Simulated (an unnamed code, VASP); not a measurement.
# One calculation of Ir, two programs

File INCAR:

```
ALGO = Normal ; EDIFF = 1E-6
ENCUT = 520 ; GGA = CA
ISIF = 2 ; ISMEAR = -1
LASPH = True ; LCHARG = False
LREAL = False ; LWAVE = False
NBANDS = 10 ; NELM = 80
PREC = Accurate ; SIGMA = 0.3
```

KPOINTS

```
k-points
0
Gamma
  14 14 14
```

The input POSCAR:

```
Ir
1.0
    0.0000000000      1.9060927672      1.9060927672
    1.9060927672      0.0000000000      1.9060927672
    1.9060927672      1.9060927672      0.0000000000
Ir
1
Direct
    0.0000000000      0.0000000000      0.0000000000
```

Input for the unnamed code:

```yaml
crystal:
  lattice:
    - [0.0, 1.9060927672, 1.9060927672]
    - [1.9060927672, 0.0, 1.9060927672]
    - [1.9060927672, 1.9060927672, 0.0]
  atoms:
    - { symbol: Ir, position: [0.0, 0.0, 0.0] }
hamiltonian:
  xc: lda
  pseudopotentials:
    kind: paw
    paw:
      Ir: "pseudopotentials/Ir.paw"
basis:
  ecutwfc: 420
  fft_grid_basis: typed
kpoints:
  mp_grid: { grid: [14, 14, 14], shift: [0, 0, 0] }
magnetization:
  spin_polarized: false
scf:
  occupations: { method: fermi_dirac, width: 0.3 }
  lower_state_search: "off"
output:
  stress: true
```

Alike in both runs: task single point; functional LDA; k mesh 14 × 14 × 14; occupations fermi-dirac, width 0.3 eV; no spin polarisation.

|  | VASP | unnamed code |
| --- | --- | --- |
| version | VASP 6.6.1 | unnamed code |
| potentials or method | VASP PAW LDA potentials, release 64 (Ir), cutoff 520 eV | plane waves (420 eV) with PAW, scalar-relativistic |
| valence electrons in the cell | 9 | 17 |

|  | VASP | unnamed code | unnamed code less VASP |
| --- | --- | --- | --- |
| pressure (GPa) | 5.2 | 2.5 | -2.63 |

LDA's correlation is that of Perdew and Zunger in VASP and of Perdew and Wang (1992) in the unnamed code. VASP's potentials hold 9 valence electrons a cell and the unnamed code's 17, so a difference there can come from the potentials and not from the codes.

Spin-orbit coupling is off throughout.

Run times:

|  | unnamed code | VASP |
| --- | --- | --- |
| wall time | 0.67 s | not given |
| run on | 2 threads | 1 core |
| processor | Arm Neoverse V2 | Intel Xeon 6975P-C |
| launch command | `dft run input.yaml --threads 2 --pin off --max-ram 5120MiB --backend cpu --events-out ev --progress --plain --runs-dir out` | `mpirun -np 1 vasp_std > vasp.out` |

Each time is that of a single run on a host shared with other jobs, which can slow it. A run may also have computed things that aren't shown. The unnamed code was a development build. These times show the scale of the cost.
